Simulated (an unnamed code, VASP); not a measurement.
**Two plane-wave programs on TiW4**

```
CELL_PARAMETERS angstrom
2.90603 0.00000 0.00000
-1.45301 2.51669 0.00000
0.00000 0.00000 22.85574
ATOMIC_POSITIONS crystal
Ti 0.66667 0.33333 0.70000
Ti 0.66667 0.33333 0.30000
W 0.33333 0.66667 0.60000
W 0.33333 0.66667 0.80000
W 0.33333 0.66667 0.00000
W 0.33333 0.66667 0.20000
W 0.33333 0.66667 0.40000
W 0.66667 0.33333 0.90000
W 0.66667 0.33333 0.10000
W 0.66667 0.33333 0.50000
```

Alike in both runs: task single point; functional PBE; k mesh 6 × 6 × 1; occupations gaussian, width 0.1 eV; no spin polarisation.

```csv
,VASP,unnamed code
version,VASP 6.6.1,unnamed code
potentials or method,"VASP PAW PBE potentials, release 64 (Ti_sv, W_sv)","scalar-relativistic, plane waves, PAW"
plane-wave cutoff (eV),520,420
valence electrons in the cell,136,136
```

VASP gave:

| Property | Result |
| --- | --- |
| gap on the k mesh at the Fermi level (eV) | none |
| pressure (GPa) | -2.7 |
| traceless stress, the component that is largest in VASP (GPa) | 5.17 |
| rms of the force components (eV/Å) | 0.064 |

Problem. What did the unnamed code give for the same quantities?

Solution. gap on the k mesh at the Fermi level (eV): none; pressure (GPa): -3.0; traceless stress, the component that is largest in VASP (GPa): 4.97; rms of the force components (eV/Å): 0.054.

Atom by atom the forces differ by 0.013 eV/Å (rms over components). A gap of «none» marks a metal or a gap that the smearing closes.

The k mesh is coarse, so the values compare programs but aren't converged. Spin-orbit coupling is off throughout.

Run times:

|  | VASP | unnamed code |
| --- | --- | --- |
| wall time | not given | 8.8 s |
| run on | 1 core | 1 thread |
| processor | Intel Xeon 8259CL | Arm Neoverse V1 |
| launch command | `mpirun -np 1 vasp_std > vasp.out` | `dft run input.yaml --threads 1 --pin off --max-ram 2560MiB --backend cpu --events-out ev --progress --plain --runs-dir out` |

Each run was timed once on a host shared with other jobs, which can slow it. A time includes anything else that the run computed. The unnamed code was a development build.
